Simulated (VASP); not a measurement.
# Cr (Im-3m) in VASP: a series of runs

The runs below take Cr through single point, with r2SCAN.

Everything below comes from runs of VASP 6.6.1. Logs are shortened: lines on timing, memory, paths and dates and some standing lists are left out, and cuts for length are marked.

## (1) The cell of the first run

Symmetry: Im-3m, No. 229, cubic system. Conventional cell: a = 2.830 Å, b = 2.830 Å, c = 2.830 Å, α = 90.00°, β = 90.00°, γ = 90.00°. Cr (site symmetry m-3m) has 14 Cr at 2.45 to 2.83 Å within 3.2 Å.

## (2) Single point, r2SCAN

Input file POSCAR:

```
Cr
1.0
   -1.4149597590      1.4149597590      1.4149597590
    1.4149597590     -1.4149597590      1.4149597590
    1.4149597590      1.4149597590     -1.4149597590
Cr
1
Direct
    0.0000000000      0.0000000000      0.0000000000
```

Input file INCAR.step1:

```
PREC = Accurate ; ENCUT = 520
ISMEAR = 0 ; SIGMA = 0.03
LREAL = F ; LASPH = T
NELM = 60 ; NBANDS = 12
GGA = PE ; ALGO = Normal
EDIFF = 1E-4 ; LWAVE = T
LCHARG = F
```

Input file INCAR.step2:

```
PREC = Accurate ; ENCUT = 520
EDIFF = 1E-6 ; ISMEAR = 0
SIGMA = 0.03 ; LREAL = F
LASPH = T ; NELM = 60
ALGO = Normal ; ISIF = 2
LWAVE = F ; LCHARG = F
METAGGA = R2SCAN ; LMIXTAU = T
NBANDS = 12 ; ISTART = 1
```

Input file KPOINTS:

```
Automatic mesh
0
Gamma
  15 15 15
```

Potentials or basis: VASP PAW PBE potentials, release 64 (Cr_pv).

Started as:

```console
$ cat potpaw_PBE.64/Cr_pv/POTCAR > POTCAR
$ cp INCAR.step1 INCAR
$ mpirun -np 1 vasp_std > vasp.out
$ cp INCAR.step2 INCAR
$ mpirun -np 1 vasp_std > vasp.out
```

OUTCAR:

```text
PREC = Accurate
   ENCUT = 520
   EDIFF = 1E-6
   ISMEAR = 0
   LREAL = F
   LASPH = T
   NELM = 60
   ISIF = 2
   METAGGA = R2SCAN
   ISTART = 1

 ion  position               nearest neighbor table
   1  0.000  0.000  0.000-

  LATTYP: Found a body centered cubic cell.
 ALAT       =     2.8299195180

  Lattice vectors:

 A1 = (  -1.4149597590,   1.4149597590,   1.4149597590)
 A2 = (   1.4149597590,  -1.4149597590,   1.4149597590)
 A3 = (   1.4149597590,   1.4149597590,  -1.4149597590)

Analysis of symmetry for initial positions (statically):
=====================================================================
 Subroutine PRICEL returns:
 Original cell was already a primitive cell.

 Routine SETGRP: Setting up the symmetry group for a
 body centered cubic supercell.

 Subroutine GETGRP returns: Found 48 space group operations
 (whereof 48 operations were pure point group operations)
 out of a pool of 48 trial point group operations.

The static configuration has the point symmetry O_h .

Analysis of symmetry for dynamics (positions and initial velocities):
=====================================================================
 Subroutine PRICEL returns:
 Original cell was already a primitive cell.

 Routine SETGRP: Setting up the symmetry group for a
 body centered cubic supercell.

 Subroutine GETGRP returns: Found 48 space group operations
 (whereof 48 operations were pure point group operations)
 out of a pool of 48 trial point group operations.

The dynamic configuration has the point symmetry O_h .

 Subroutine INISYM returns: Found 48 space group operations
 (whereof 48 operations are pure point group operations),
 and found     1 'primitive' translations

----------------------------------------------------------------------------------------

                                     Primitive cell

  volume of cell :      11.3316

  direct lattice vectors                    reciprocal lattice vectors
    -1.414959759  1.414959759  1.414959759     0.000000000  0.353366940  0.353366940
     1.414959759 -1.414959759  1.414959759     0.353366940  0.000000000  0.353366940
     1.414959759  1.414959759 -1.414959759     0.353366940  0.353366940  0.000000000

  length of vectors
     2.450782193  2.450782193  2.450782193     0.499736319  0.499736319  0.499736319

  position of ions in fractional coordinates (direct lattice)
     0.000000000  0.000000000  0.000000000

  ion indices of the primitive-cell ions
   primitive index   ion index
                 1           1

----------------------------------------------------------------------------------------

 KPOINTS: Automatic mesh

Automatic generation of k-mesh.
 Grid dimensions read from file:
 generate k-points for:   15   15   15

 Generating k-lattice:

  Cartesian coordinates                     Fractional coordinates (reciprocal lattice)
     0.000000000  0.023557796  0.023557796     0.066666667  0.000000000  0.000000000
     0.023557796  0.000000000  0.023557796     0.000000000  0.066666667  0.000000000
     0.023557796  0.023557796  0.000000000     0.000000000  0.000000000  0.066666667

  Length of vectors
     0.033315755  0.033315755  0.033315755

  Shift w.r.t. Gamma in fractional coordinates (k-lattice)
     0.000000000  0.000000000  0.000000000

 Subroutine IBZKPT returns following result:
 ===========================================

 Found    120 irreducible k-points:

 Following reciprocal coordinates:
            Coordinates               Weight
  0.000000  0.000000  0.000000      1.000000
  0.066667  0.000000  0.000000     12.000000
  0.133333  0.000000  0.000000     12.000000
  0.200000  0.000000  0.000000     12.000000
  0.266667  0.000000  0.000000     12.000000
  0.333333  0.000000  0.000000     12.000000
[... 16 lines left out ...]
  0.333333  0.200000 -0.000000     48.000000
  0.400000  0.200000  0.000000     24.000000
 [... further k-points ...]
   k-points           NKPTS =    120   k-points in BZ     NKDIM =    120   number of bands    NBANDS=     12
   number of dos      NEDOS =    301   number of ions     NIONS =      1
   total plane-waves  NPLWV =   5832
   dimension x,y,z NGX =    18 NGY =   18 NGZ =   18
   dimension x,y,z NGXF=    36 NGYF=   36 NGZF=   36
   ions per type =               1
   NGX,Y,Z   is equivalent  to a cutoff of  12.21, 12.21, 12.21 a.u.
   NGXF,Y,Z  is equivalent  to a cutoff of  24.42, 24.42, 24.42 a.u.
 SYSTEM =  unknown system
   PREC   = accura    normal or accurate (medium, high low for compatibility)
   ISTART =      1    job   : 0-new  1-cont  2-samecut
   ICHARG =      0    charge: 1-file 2-atom 10-const
   ISPIN  =      1    spin polarized calculation?
   LNONCOLLINEAR =      F non collinear calculations
   LSORBIT =      F    spin-orbit coupling
   LASPH  =      T    aspherical Exc in radial PAW
   ENCUT  =  520.0 eV  38.22 Ry    6.18 a.u.   4.56  4.56  4.56*2*pi/ulx,y,z
   NELM   =     60;   NELMIN=  2; NELMDL=  0     # of ELM steps
   EDIFF  = 0.1E-05   stopping-criterion for ELM
   LREAL  =      F    real-space projection
   EDIFFG = 0.1E-04   stopping-criterion for IOM
   NSW    =      0    number of steps for IOM
   IBRION =     -1    ionic relax: 0-MD 1-quasi-New 2-CG
   NFREE  =      0    steps in history (QN), initial steepest desc. (CG)
   ISIF   =      2    stress and relaxation
   ISYM   =      2    0-nonsym 1-usesym 2-fastsym
   POTIM  = 0.5000    time-step for ionic-motion
   TEBEG  =    0.0;   TEEND  =   0.0 temperature during run
   PSTRESS=    0.0 pullay stress
   NELECT =      12.0000    total number of electrons
   NUPDOWN=      -1.0000    fix difference up-down
   EMIN   =  10.00;   EMAX   =-10.00  energy-range for DOS
   EFERMI =   0.00;   METHOD = LEGACY
   ISMEAR =     0;   SIGMA  =   0.03  broadening in eV -4-tet -1-fermi 0-gaus
   EFERMI_NEDOS =   21; number of points for ismear=-14 and -15
   IALGO  =     38    algorithm
   IMIX   =      4    mixing-type and parameters
     AMIX     =   0.40;   BMIX     =  1.00
     AMIX_MAG =   1.60;   BMIX_MAG =  1.00
  volume/ion in A,a.u.               =      11.33        76.47
  Fermi-wavevector in a.u.,A,eV,Ry     =   1.668673  3.153334 37.884995  2.784469
  Thomas-Fermi vector in A             =   2.754479
   LORBIT       =      0    0 simple, 1 ext, 2 COOP (PROOUT), +10 PAW based schemes
   METAGGA = R2SCAN    functional components
   LHFCALC =     F    Hartree Fock is set to
   AEXX    =    0.0000 exact exchange contribution
   IVDW    =     0    specifies the selected vdW correction
   LEPSILON=     F    determine dielectric tensor
   LRPA    =     F    only Hartree local field effects (RPA)
 non-spin polarized calculation
 Gauss-broadening in eV      SIGMA  =   0.03
  energy-cutoff  :      520.00
  volume of cell :       11.33
 maximum number of plane-waves:       321
   NGX =  9   NGY =  9   NGZ =  9

 number of electron      12.0000006 magnetization

 Free energy of the ion-electron system (eV)
  ---------------------------------------------------
  ext. energy  EPLUGINS =         0.00000000
  ---------------------------------------------------
  free energy    TOTEN  =       -14.79940640 eV

  energy without entropy =      -14.79881768  energy(sigma->0) =      -14.79911204

 E-fermi :  11.1635     XC(G=0): -15.1127

 val. band max:       11.1456630777   @ k =  -0.2000   0.2000   0.1333
 cond. band min:      11.1719121211   @ k =   0.0667   0.0667   0.0667
 fundamental gap:      0.0262490434
 Fermi energy:        11.1634572579

 k-point     1 :       0.0000    0.0000    0.0000
  band No.  band energies     occupation
      1     -33.1193      2.00000
      2     -33.1193      2.00000
      3     -33.1193      2.00000
      4       2.7021      2.00000
      5      10.2021      2.00000
      6      10.2022      2.00000
      7      10.2022      2.00000
      8      12.6272      0.00000
      9      12.6272      0.00000
     10      14.4027      0.00000
     11      34.4419      0.00000
     12      34.4420      0.00000

 k-point     2 :       0.0667    0.0000    0.0000
  band No.  band energies     occupation
      1     -33.1655      2.00000
      2     -33.1332      2.00000
      3     -33.1196      2.00000
      4       2.9095      2.00000
      5      10.1204      2.00000
      6      10.1870      2.00000
      7      10.3421      2.00000
      8      12.5345      0.00000
      9      12.6322      0.00000
     10      14.4022      0.00000
     11      33.9689      0.00000
     12      34.3842      0.00000

 k-point     3 :       0.1333    0.0000    0.0000
  band No.  band energies     occupation
      1     -33.2948      2.00000
      2     -33.1725      2.00000
      3     -33.1204      2.00000
      4       3.5059      2.00000
      5       9.8949      2.00000
      6      10.1143      2.00000
      7      10.7487      2.00000
      8      12.3377      0.00000
      9      12.6513      0.00000
     10      14.4009      0.00000
     11      32.6460      0.00000
     12      34.0136      0.00000
[... 286 lines left out ...]
 k-point    23 :       0.3333    0.2000   -0.0000
  band No.  band energies     occupation
      1     -33.9934      2.00000
      2     -33.5536      2.00000
      3     -33.2181      2.00000
      4       7.3899      2.00000
      5       8.6541      2.00000
      6       9.7810      2.00000
      7      12.4148      0.00000
      8      13.1197      0.00000
      9      14.3334      0.00000
     10      16.4550      0.00000
     11      22.6794      0.00000
     12      26.0826      0.00000

 k-point    24 :       0.4000    0.2000    0.0000
  band No.  band energies     occupation
      1     -34.0096      2.00000
      2     -33.5812      2.00000
      3     -33.2201      2.00000
      4       7.3751      2.00000
      5       8.6375      2.00000
      6       9.9501      2.00000
      7      12.4847      0.00000
      8      13.1579      0.00000
      9      14.3287      0.00000
     10      17.1661      0.00000
     11      21.6377      0.00000
     12      25.8583      0.00000

 [... further k-points ...]
[... 5 lines left out ...]
  --------------------------------------------------------------------------------------
  -------------------------------------------------------------------------------------
  Total        0.0406045      0.0406045      0.0406045      0.0000000     -0.0000000      0.0000000
  in kB        5.7410631      5.7410631      5.7410631      0.0000000     -0.0000000      0.0000000
  external PRESSURE =       5.7410631 kB  Pullay stress =       0.0000000 kB

 VOLUME and BASIS-vectors are now :
 -----------------------------------------------------------------------------
  energy-cutoff  :      520.00
  volume of cell :       11.33
      direct lattice vectors                 reciprocal lattice vectors
    -1.414959759  1.414959759  1.414959759     0.000000000  0.353366940  0.353366940
     1.414959759 -1.414959759  1.414959759     0.353366940  0.000000000  0.353366940
     1.414959759  1.414959759 -1.414959759     0.353366940  0.353366940  0.000000000

 POSITION                                       TOTAL-FORCE (eV/Angst)
 -----------------------------------------------------------------------------------
      0.00000      0.00000      0.00000        -0.000000      0.000000      0.000000
 -----------------------------------------------------------------------------------
    total drift:                                0.000000      0.000000      0.000000

  FREE ENERGIE OF THE ION-ELECTRON SYSTEM (eV)
  ---------------------------------------------------
  free  energy   TOTEN  =       -14.7994063980 eV

  energy  without entropy=      -14.7988176776  energy(sigma->0) =      -14.79911204
```

Wall time 42 s (1 thread of Intel Xeon 6975P-C, shared host); peak memory 0.13 GiB.

Results:

- Free energy: -14.7994 eV
- Pressure: 0.6 GPa
- Band gap on the k mesh: zero (band 6 reaches 13.61 eV, above the bottom of band 7 at 10.20 eV)

Levels at points of the mesh, in eV from the Fermi level:
```csv
k point,band 2,band 3,band 4,band 5,band 6,band 7,band 8,band 9,band 10,band 11
"(0.00, 0.00, 0.00)",-44.28,-44.28,-8.46,-0.96,-0.96,-0.96,1.46,1.46,3.24,23.28
```

Caveat: the PAW data sets were made with another functional, which shifts forces and pressure a little; the run has no spin polarisation. Spin polarisation is off, so any magnetic state and its effect on volume and gap are missing.

## (3) Single point, r2SCAN

POSCAR is that of step 2.

Input file INCAR.step1:

```
ALGO     = Normal         # electronic algorithm
EDIFF    = 1E-4           # SCF threshold, eV
ENCUT    = 520            # plane-wave cutoff, eV
GGA      = PE             # functional
ISMEAR   = 0              # smearing method
LASPH    = T              # aspherical terms in the spheres
LCHARG   = F              # write CHGCAR
LREAL    = F              # projectors in reciprocal space
LWAVE    = T              # write WAVECAR
NBANDS   = 12             # bands
NELM     = 60             # most SCF steps
PREC     = Accurate       # precision mode
SIGMA    = 0.1            # smearing width, eV
```

Input file INCAR.step2:

```
ALGO     = Normal         # electronic algorithm
EDIFF    = 1E-6           # SCF threshold, eV
ENCUT    = 520            # plane-wave cutoff, eV
ISIF     = 2              # what is computed and relaxed
ISMEAR   = 0              # smearing method
ISTART   = 1            
LASPH    = T              # aspherical terms in the spheres
LCHARG   = F              # write CHGCAR
LMIXTAU  = T            
LREAL    = F              # projectors in reciprocal space
LWAVE    = F              # write WAVECAR
METAGGA  = R2SCAN         # meta-GGA
NBANDS   = 12             # bands
NELM     = 60             # most SCF steps
PREC     = Accurate       # precision mode
SIGMA    = 0.1            # smearing width, eV
```

Input file KPOINTS:

```
k-points
0
Gamma
  15 15 15
```

Potentials or basis: VASP PAW PBE potentials, release 64 (Cr_pv).

Started as:

```console
$ cat potpaw_PBE.64/Cr_pv/POTCAR > POTCAR
$ cp INCAR.step1 INCAR
$ mpirun -np 1 vasp_std > vasp.out
$ cp INCAR.step2 INCAR
$ mpirun -np 1 vasp_std > vasp.out
```

Run time: 39 s. Hardware: 1 thread of Intel Xeon 6975P-C, shared host; peak memory 0.13 GiB.

The run converged. Its results:

```
Free energy            : -14.8019 eV
Pressure               : 0.6 GPa
Band gap on the k mesh : zero (band 6 reaches 13.62 eV, above the bottom of band 7 at 10.20 eV)
```

Levels at points of the mesh, in eV from the Fermi level:
```
           k point  band 4  band 5  band 6  band 7  band 8  band 9
(0.00, 0.00, 0.00)   -8.46   -0.96   -0.96   -0.96    1.46    1.46
```

Caveat: the PAW data sets were made with another functional, which shifts forces and pressure a little; the run has no spin polarisation.

## (4) Single point, r2SCAN

POSCAR is that of step 3.

Input file INCAR.step1:

```
PREC = Accurate
ENCUT = 520
ISMEAR = 0
SIGMA = 0.2
LREAL = False
LASPH = True
NELM = 100
NBANDS = 12
GGA = PE
ALGO = Normal
EDIFF = 1E-4
LWAVE = True
LCHARG = False
```

Input file INCAR.step2:

```
PREC = Accurate
ENCUT = 520
EDIFF = 1E-7
ISMEAR = 0
SIGMA = 0.2
LREAL = False
LASPH = True
NELM = 100
ALGO = Normal
ISIF = 2
LWAVE = False
LCHARG = True
METAGGA = R2SCAN
LMIXTAU = True
LELF = True
LVHAR = True
NBANDS = 12
ISTART = 1
```

Input file KPOINTS:

```
Automatic mesh
0
Gamma
  15 15 15
```

Started as:

```console
$ cat potpaw_PBE.64/Cr_pv/POTCAR > POTCAR
$ cp INCAR.step1 INCAR
$ mpirun -np 1 vasp_std > vasp.out
$ cp INCAR.step2 INCAR
$ mpirun -np 1 vasp_std > vasp.out
```

Run time: 41 s. Hardware: 1 thread of Intel Xeon 6975P-C, shared host; peak memory 0.13 GiB.

The run converged. Its results:

| Property | Result |
| --- | --- |
| Free energy | -14.8087 eV |
| Pressure | 0.6 GPa |
| Band gap on the k mesh | zero (band 6 reaches 13.62 eV, above the bottom of band 7 at 10.21 eV) |

Levels at points of the mesh, in eV from the Fermi level:
```
           k point  band 2  band 3  band 4  band 5  band 6  band 7  band 8  band 9  band 10  band 11
(0.00, 0.00, 0.00)  -44.29  -44.29   -8.47   -0.97   -0.97   -0.97    1.46    1.46     3.24    23.27
```

Caveat: the PAW data sets were made with another functional, which shifts forces and pressure a little; the run has no spin polarisation. Spin polarisation is off, so any magnetic state and its effect on volume and gap are missing.

## (5) Single point, r2SCAN

POSCAR is that of step 4.

Input file INCAR.step1:

```
SYSTEM = Cr
PREC = Accurate
ENCUT = 520
ISMEAR = 0
SIGMA = 0.3
LREAL = .FALSE.
LASPH = .TRUE.
NELM = 60
NBANDS = 12
GGA = PE
ALGO = Normal
EDIFF = 1E-4
LWAVE = .TRUE.
LCHARG = .FALSE.
```

Input file INCAR.step2:

```
SYSTEM = Cr
PREC = Accurate
ENCUT = 520
EDIFF = 1E-6
ISMEAR = 0
SIGMA = 0.3
LREAL = .FALSE.
LASPH = .TRUE.
NELM = 60
ALGO = Normal
ISIF = 2
LWAVE = .FALSE.
LCHARG = .FALSE.
METAGGA = R2SCAN
LMIXTAU = .TRUE.
NBANDS = 12
ISTART = 1
```

Input file KPOINTS:

```
regular mesh
0
G
  15 15 15
  0 0 0
```

Started as:

```console
$ cat potpaw_PBE.64/Cr_pv/POTCAR > POTCAR
$ cp INCAR.step1 INCAR
$ mpirun -np 1 vasp_std > vasp.out
$ cp INCAR.step2 INCAR
$ mpirun -np 1 vasp_std > vasp.out
```

Run time: 40 s. Hardware: 1 thread of Intel Xeon 6975P-C, shared host; peak memory 0.13 GiB.

The run converged. Its results:

```yaml
Free_energy: -14.8182 eV
Pressure: 0.7 GPa
Band_gap_on_the_k_mesh: zero (band 6 reaches 13.62 eV, above the bottom of band 7 at 10.21 eV)
```

Levels at points of the mesh, in eV from the Fermi level:
| k point | band 2 | band 3 | band 4 | band 5 | band 6 | band 7 | band 8 | band 9 | band 10 | band 11 |
| --- | --- | --- | --- | --- | --- | --- | --- | --- | --- | --- |
| (0.00, 0.00, 0.00) | -44.28 | -44.28 | -8.47 | -0.97 | -0.97 | -0.97 | 1.46 | 1.46 | 3.24 | 23.27 |

Caveat: the PAW data sets were made with another functional, which shifts forces and pressure a little; the run has no spin polarisation.

## (6) Single point, r2SCAN

POSCAR is that of step 5.

Input file INCAR.step1:

```
PREC = Accurate ; ENCUT = 520
ISMEAR = 0 ; SIGMA = 0.6
LREAL = False ; LASPH = True
NELM = 80 ; NBANDS = 12
GGA = PE ; ALGO = Normal
EDIFF = 1E-4 ; LWAVE = True
LCHARG = False
```

Input file INCAR.step2:

```
PREC = Accurate ; ENCUT = 520
EDIFF = 1E-7 ; ISMEAR = 0
SIGMA = 0.6 ; LREAL = False
LASPH = True ; NELM = 80
ALGO = Normal ; ISIF = 2
LWAVE = False ; LCHARG = False
METAGGA = R2SCAN ; LMIXTAU = True
NBANDS = 12 ; ISTART = 1
```

Input file KPOINTS:

```
regular mesh
0
Gamma
  15 15 15
```

Potentials or basis: VASP PAW PBE potentials, release 64 (Cr_pv).

Started as:

```console
$ cat potpaw_PBE.64/Cr_pv/POTCAR > POTCAR
$ cp INCAR.step1 INCAR
$ mpirun -np 1 vasp_std > vasp.out
$ cp INCAR.step2 INCAR
$ mpirun -np 1 vasp_std > vasp.out
```

Wall time 43 s (1 thread of Intel Xeon 6975P-C, shared host); peak memory 0.13 GiB.

It converged, with:

| Property | Result |
| --- | --- |
| Free energy | -14.8652 eV |
| Pressure | 1.2 GPa |
| Band gap on the k mesh | zero (band 6 reaches 13.65 eV, above the bottom of band 7 at 10.23 eV) |

Levels at points of the mesh, in eV from the Fermi level:
| k point | band 2 | band 3 | band 4 | band 5 | band 6 | band 7 | band 8 | band 9 | band 10 | band 11 |
| --- | --- | --- | --- | --- | --- | --- | --- | --- | --- | --- |
| (0.00, 0.00, 0.00) | -44.23 | -44.23 | -8.44 | -0.92 | -0.92 | -0.92 | 1.50 | 1.50 | 3.30 | 23.30 |

Caveat: the PAW data sets were made with another functional, which shifts forces and pressure a little; the run has no spin polarisation.

## (7) The runs side by side

| smearing | gap on the mesh (eV) | pressure (GPa) |
| --- | --- | --- |
| gaussian 0.03 eV | none | 0.6 |
| gaussian 0.1 eV | none | 0.6 |
| gaussian 0.2 eV | none | 0.6 |
| gaussian 0.3 eV | none | 0.7 |
| gaussian 0.6 eV | none | 1.2 |

Alike in all rows: task single point; level r2SCAN; potentials or basis VASP PAW PBE potentials, release 64 (Cr_pv); no spin polarisation; cell as given; k mesh 15 × 15 × 15; cutoff (eV) 520.

Every run on the cell as given and a fine mesh finds a metal.

Caveats: the PAW data sets were made with another functional, which shifts forces and pressure a little; the run has no spin polarisation.

Total energies depend on the potentials used, so only differences within one code and one set of settings carry meaning.
